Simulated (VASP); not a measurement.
# Al (Im-3m) in VASP: single point with PBEsol

Aim: the single point of Al with PBEsol.

Everything below comes from runs of VASP 6.6.1. Logs are shortened: lines on timing, memory, paths and dates and some standing lists are left out, and cuts for length are marked.

## Step 1: The cell of the first run

Symmetry: Im-3m, No. 229, cubic system. The conventional cell has a = 3.213 Å, b = 3.213 Å, c = 3.213 Å, α = 90.00°, β = 90.00°, γ = 90.00°. Within 3.7 Å of Al (site symmetry m-3m) lie 14 Al at 2.78 to 3.21 Å.

This isn't the form of Al at room conditions, which is fcc.

## Step 2: Single point, PBEsol

File INCAR:

```
SYSTEM = Al
PREC     = Accurate       ! precision mode
ENCUT    = 500            ! plane-wave cutoff, eV
EDIFF    = 1E-6           ! SCF threshold, eV
ISMEAR   = 0              ! smearing method
SIGMA    = 0.1            ! smearing width, eV
LREAL    = .False.        ! projectors in reciprocal space
LASPH    = .True.         ! aspherical terms in the spheres
NELM     = 120            ! most SCF steps
ALGO     = Normal         ! electronic algorithm
ISIF     = 2              ! what is computed and relaxed
LWAVE    = .False.        ! write WAVECAR
LCHARG   = .False.        ! write CHGCAR
GGA      = PS             ! functional
NBANDS   = 8              ! bands
GGA_COMPAT= .False.
```

File KPOINTS:

```
Automatic mesh
0
Gamma
  28 28 28
  0 0 0
```

File POSCAR:

```
Al
1.0
   -1.6065851737      1.6065851737      1.6065851737
    1.6065851737     -1.6065851737      1.6065851737
    1.6065851737      1.6065851737     -1.6065851737
Al
1
Direct
    0.0000000000      0.0000000000      0.0000000000
```

Potentials or basis: VASP PAW PBE potentials, release 64 (Al).

Run with:

```bash
$ cat potpaw_PBE.64/Al/POTCAR > POTCAR
$ mpirun -np 1 vasp_std > vasp.out
```

OUTCAR:

```text
SYSTEM = Al
   PREC = Accurate
   ENCUT = 500
   EDIFF = 1E-6
   ISMEAR = 0
   LREAL = .False.
   LASPH = .True.
   NELM = 120
   ISIF = 2
   GGA = PS

 ion  position               nearest neighbor table
   1  0.000  0.000  0.000-

  LATTYP: Found a body centered cubic cell.
 ALAT       =     3.2131703474

  Lattice vectors:

 A1 = (  -1.6065851737,   1.6065851737,   1.6065851737)
 A2 = (   1.6065851737,  -1.6065851737,   1.6065851737)
 A3 = (   1.6065851737,   1.6065851737,  -1.6065851737)

Analysis of symmetry for initial positions (statically):
=====================================================================
 Subroutine PRICEL returns:
 Original cell was already a primitive cell.

 Routine SETGRP: Setting up the symmetry group for a
 body centered cubic supercell.

 Subroutine GETGRP returns: Found 48 space group operations
 (whereof 48 operations were pure point group operations)
 out of a pool of 48 trial point group operations.

The static configuration has the point symmetry O_h .

Analysis of symmetry for dynamics (positions and initial velocities):
=====================================================================
 Subroutine PRICEL returns:
 Original cell was already a primitive cell.

 Routine SETGRP: Setting up the symmetry group for a
 body centered cubic supercell.

 Subroutine GETGRP returns: Found 48 space group operations
 (whereof 48 operations were pure point group operations)
 out of a pool of 48 trial point group operations.

The dynamic configuration has the point symmetry O_h .

 Subroutine INISYM returns: Found 48 space group operations
 (whereof 48 operations are pure point group operations),
 and found     1 'primitive' translations

----------------------------------------------------------------------------------------

                                     Primitive cell

  volume of cell :      16.5871

  direct lattice vectors                    reciprocal lattice vectors
    -1.606585174  1.606585174  1.606585174     0.000000000  0.311219105  0.311219105
     1.606585174 -1.606585174  1.606585174     0.311219105  0.000000000  0.311219105
     1.606585174  1.606585174 -1.606585174     0.311219105  0.311219105  0.000000000

  length of vectors
     2.782687148  2.782687148  2.782687148     0.440130279  0.440130279  0.440130279

  position of ions in fractional coordinates (direct lattice)
     0.000000000  0.000000000  0.000000000

  ion indices of the primitive-cell ions
   primitive index   ion index
                 1           1

----------------------------------------------------------------------------------------

 KPOINTS: Automatic mesh

Automatic generation of k-mesh.
 Grid dimensions read from file:
 generate k-points for:   28   28   28

 Generating k-lattice:

  Cartesian coordinates                     Fractional coordinates (reciprocal lattice)
     0.000000000  0.011114968  0.011114968     0.035714286  0.000000000  0.000000000
     0.011114968  0.000000000  0.011114968     0.000000000  0.035714286  0.000000000
     0.011114968  0.011114968  0.000000000     0.000000000  0.000000000  0.035714286

  Length of vectors
     0.015718939  0.015718939  0.015718939

  Shift w.r.t. Gamma in fractional coordinates (k-lattice)
     0.000000000  0.000000000  0.000000000

 Subroutine IBZKPT returns following result:
 ===========================================

 Found    624 irreducible k-points:

 Following reciprocal coordinates:
            Coordinates               Weight
  0.000000  0.000000  0.000000      1.000000
  0.035714  0.000000  0.000000     12.000000
  0.071429  0.000000  0.000000     12.000000
  0.107143  0.000000  0.000000     12.000000
  0.142857  0.000000  0.000000     12.000000
  0.178571  0.000000  0.000000     12.000000
[... 16 lines left out ...]
  0.285714  0.035714  0.000000     48.000000
  0.321429  0.035714  0.000000     48.000000
 [... further k-points ...]
   k-points           NKPTS =    624   k-points in BZ     NKDIM =    624   number of bands    NBANDS=      8
   number of dos      NEDOS =    301   number of ions     NIONS =      1
   total plane-waves  NPLWV =   8000
   dimension x,y,z NGX =    20 NGY =   20 NGZ =   20
   dimension x,y,z NGXF=    40 NGYF=   40 NGZF=   40
   ions per type =               1
   NGX,Y,Z   is equivalent  to a cutoff of  11.95, 11.95, 11.95 a.u.
   NGXF,Y,Z  is equivalent  to a cutoff of  23.90, 23.90, 23.90 a.u.
 SYSTEM =  Al
   PREC   = accura    normal or accurate (medium, high low for compatibility)
   ISTART =      0    job   : 0-new  1-cont  2-samecut
   ICHARG =      2    charge: 1-file 2-atom 10-const
   ISPIN  =      1    spin polarized calculation?
   LNONCOLLINEAR =      F non collinear calculations
   LSORBIT =      F    spin-orbit coupling
   LASPH  =      T    aspherical Exc in radial PAW
   ENCUT  =  500.0 eV  36.75 Ry    6.06 a.u.   5.07  5.07  5.07*2*pi/ulx,y,z
   NELM   =    120;   NELMIN=  2; NELMDL= -5     # of ELM steps
   EDIFF  = 0.1E-05   stopping-criterion for ELM
   LREAL  =      F    real-space projection
   EDIFFG = 0.1E-04   stopping-criterion for IOM
   NSW    =      0    number of steps for IOM
   IBRION =     -1    ionic relax: 0-MD 1-quasi-New 2-CG
   NFREE  =      0    steps in history (QN), initial steepest desc. (CG)
   ISIF   =      2    stress and relaxation
   ISYM   =      2    0-nonsym 1-usesym 2-fastsym
   POTIM  = 0.5000    time-step for ionic-motion
   TEBEG  =    0.0;   TEEND  =   0.0 temperature during run
   PSTRESS=    0.0 pullay stress
   NELECT =       3.0000    total number of electrons
   NUPDOWN=      -1.0000    fix difference up-down
   EMIN   =  10.00;   EMAX   =-10.00  energy-range for DOS
   EFERMI =   0.00;   METHOD = LEGACY
   ISMEAR =     0;   SIGMA  =   0.10  broadening in eV -4-tet -1-fermi 0-gaus
   EFERMI_NEDOS =   21; number of points for ismear=-14 and -15
   IALGO  =     38    algorithm
   IMIX   =      4    mixing-type and parameters
     AMIX     =   0.40;   BMIX     =  1.00
     AMIX_MAG =   1.60;   BMIX_MAG =  1.00
  volume/ion in A,a.u.               =      16.59       111.94
  Fermi-wavevector in a.u.,A,eV,Ry     =   0.925816  1.749539 11.662041  0.857136
  Thomas-Fermi vector in A             =   2.051712
   LORBIT       =      0    0 simple, 1 ext, 2 COOP (PROOUT), +10 PAW based schemes
   GGA     = PS    functional components
   LHFCALC =     F    Hartree Fock is set to
   AEXX    =    0.0000 exact exchange contribution
   IVDW    =     0    specifies the selected vdW correction
   LEPSILON=     F    determine dielectric tensor
   LRPA    =     F    only Hartree local field effects (RPA)
 non-spin polarized calculation
 Gauss-broadening in eV      SIGMA  =   0.10
  energy-cutoff  :      500.00
  volume of cell :       16.59
 maximum number of plane-waves:       435
   NGX = 11   NGY = 11   NGZ = 11

 number of electron       3.0000000 magnetization

 Free energy of the ion-electron system (eV)
  ---------------------------------------------------
  ext. energy  EPLUGINS =         0.00000000
  ---------------------------------------------------
  free energy    TOTEN  =        -3.99514729 eV

  energy without entropy =       -3.99296870  energy(sigma->0) =       -3.99405800

 E-fermi :   7.8833     XC(G=0): -10.2415

 val. band max:        7.8691692243   @ k =   0.3214   0.1071   0.0000
 cond. band min:       7.8912143053   @ k =  -0.3929   0.3929   0.1786
 fundamental gap:      0.0220450809
 Fermi energy:         7.8833271790

 k-point     1 :       0.0000    0.0000    0.0000
  band No.  band energies     occupation
      1      -3.1937      2.00000
      2      21.1065      0.00000
      3      21.1065      0.00000
      4      21.1065      0.00000
      5      22.4975      0.00000
      6      22.4975      0.00000
      7      22.4975      0.00000
      8      24.1407      0.00000

 k-point     2 :       0.0357    0.0000    0.0000
  band No.  band energies     occupation
      1      -3.1571      2.00000
      2      20.5482      0.00000
      3      20.7473      0.00000
      4      20.9455      0.00000
      5      22.3353      0.00000
      6      22.7671      0.00000
      7      22.9177      0.00000
      8      23.7096      0.00000

 k-point     3 :       0.0714    0.0000    0.0000
  band No.  band energies     occupation
      1      -3.0474      2.00000
      2      19.3767      0.00000
      3      20.1186      0.00000
      4      20.5319      0.00000
      5      21.9228      0.00000
      6      23.0136      0.00000
      7      23.2500      0.00000
      8      23.7290      0.00000

 k-point     4 :       0.1071    0.0000    0.0000
  band No.  band energies     occupation
      1      -2.8647      2.00000
      2      17.9814      0.00000
      3      19.4825      0.00000
      4      19.9895      0.00000
      5      21.3932      0.00000
      6      22.4849      0.00000
      7      23.6389      0.00000
      8      24.2948      0.00000

 k-point     5 :       0.1429    0.0000    0.0000
  band No.  band energies     occupation
      1      -2.6094      2.00000
      2      16.5132      0.00000
      3      18.8861      0.00000
      4      19.4071      0.00000
      5      20.8361      0.00000
      6      21.9859      0.00000
      7      24.0622      0.00000
      8      24.4776      0.00000

 k-point     6 :       0.1786    0.0000    0.0000
  band No.  band energies     occupation
      1      -2.2818      2.00000
      2      15.0383      0.00000
      3      18.3411      0.00000
      4      18.8335      0.00000
      5      20.2959      0.00000
      6      21.5228      0.00000
      7      24.5111      0.00000
      8      24.7238      0.00000

 k-point     7 :       0.2143    0.0000    0.0000
  band No.  band energies     occupation
      1      -1.8824      2.00000
      2      13.5876      0.00000
      3      17.8518      0.00000
      4      18.2944      0.00000
      5      19.7942      0.00000
      6      21.0907      0.00000
      7      24.9985      0.00000
      8      25.0296      0.00000
[... 133 lines left out ...]
 k-point    20 :       0.1786    0.0357    0.0000
  band No.  band energies     occupation
      1      -2.0638      2.00000
      2      14.3303      0.00000
      3      17.5677      0.00000
      4      18.4632      0.00000
      5      20.3681      0.00000
      6      21.5818      0.00000
      7      24.1742      0.00000
      8      25.4596      0.00000

 k-point    21 :       0.2143    0.0357    0.0000
  band No.  band energies     occupation
      1      -1.6289      2.00000
      2      12.8991      0.00000
      3      17.0800      0.00000
      4      17.9730      0.00000
      5      19.8908      0.00000
      6      21.1993      0.00000
      7      24.5494      0.00000
      8      25.9277      0.00000

 k-point    22 :       0.2500    0.0357    0.0000
  band No.  band energies     occupation
      1      -1.1231      2.00000
      2      11.5117      0.00000
      3      16.6482      0.00000
      4      17.5387      0.00000
      5      19.4630      0.00000
      6      20.8407      0.00000
      7      24.9832      0.00000
      8      26.4411      0.00000

 k-point    23 :       0.2857    0.0357    0.0000
  band No.  band energies     occupation
      1      -0.5472      2.00000
      2      10.1747      0.00000
      3      16.2745      0.00000
      4      17.1641      0.00000
      5      19.0905      0.00000
      6      20.5172      0.00000
      7      25.4721      0.00000
      8      27.0006      0.00000

 k-point    24 :       0.3214    0.0357    0.0000
  band No.  band energies     occupation
      1       0.0978      2.00000
      2       8.8925      0.00000
      3      15.9605      0.00000
      4      16.8511      0.00000
      5      18.7768      0.00000
      6      20.2370      0.00000
      7      26.0110      0.00000
      8      27.6012      0.00000

 [... further k-points ...]

------------------------ aborting loop because EDIFF is reached ----------------------------------------

  FORCE on cell =-STRESS in cart. coord.  units (eV):
  Direction    XX          YY          ZZ          XY          YZ          ZX
  --------------------------------------------------------------------------------------
  -------------------------------------------------------------------------------------
  Total       -0.0020086     -0.0020086     -0.0020086      0.0000000      0.0000000     -0.0000000
  in kB       -0.1940167     -0.1940167     -0.1940167      0.0000000      0.0000000     -0.0000000
  external PRESSURE =      -0.1940167 kB  Pullay stress =       0.0000000 kB

 VOLUME and BASIS-vectors are now :
 -----------------------------------------------------------------------------
  energy-cutoff  :      500.00
  volume of cell :       16.59
      direct lattice vectors                 reciprocal lattice vectors
    -1.606585174  1.606585174  1.606585174     0.000000000  0.311219105  0.311219105
     1.606585174 -1.606585174  1.606585174     0.311219105  0.000000000  0.311219105
     1.606585174  1.606585174 -1.606585174     0.311219105  0.311219105  0.000000000

 POSITION                                       TOTAL-FORCE (eV/Angst)
 -----------------------------------------------------------------------------------
      0.00000      0.00000      0.00000         0.000000     -0.000000     -0.000000
 -----------------------------------------------------------------------------------
    total drift:                                0.000000      0.000000      0.000000

  FREE ENERGIE OF THE ION-ELECTRON SYSTEM (eV)
  ---------------------------------------------------
  free  energy   TOTEN  =        -3.9951472941 eV

  energy  without entropy=       -3.9929686993  energy(sigma->0) =       -3.99405800
```

Run time: 32 s. Hardware: 1 thread of Intel Xeon 8481C, shared host; peak memory 0.17 GiB.

What came out:

| Quantity | Value |
| --- | --- |
| Free energy | -3.9951 eV |
| Pressure | 0.0 GPa |
| Band gap on the k mesh | zero (an odd number of electrons rules out a gap without spin polarisation) |

Caveat: the PAW data sets were made with another functional, which shifts forces and pressure a little.

The gap in the log of VASP goes by the Fermi energy; the results here count the filled bands.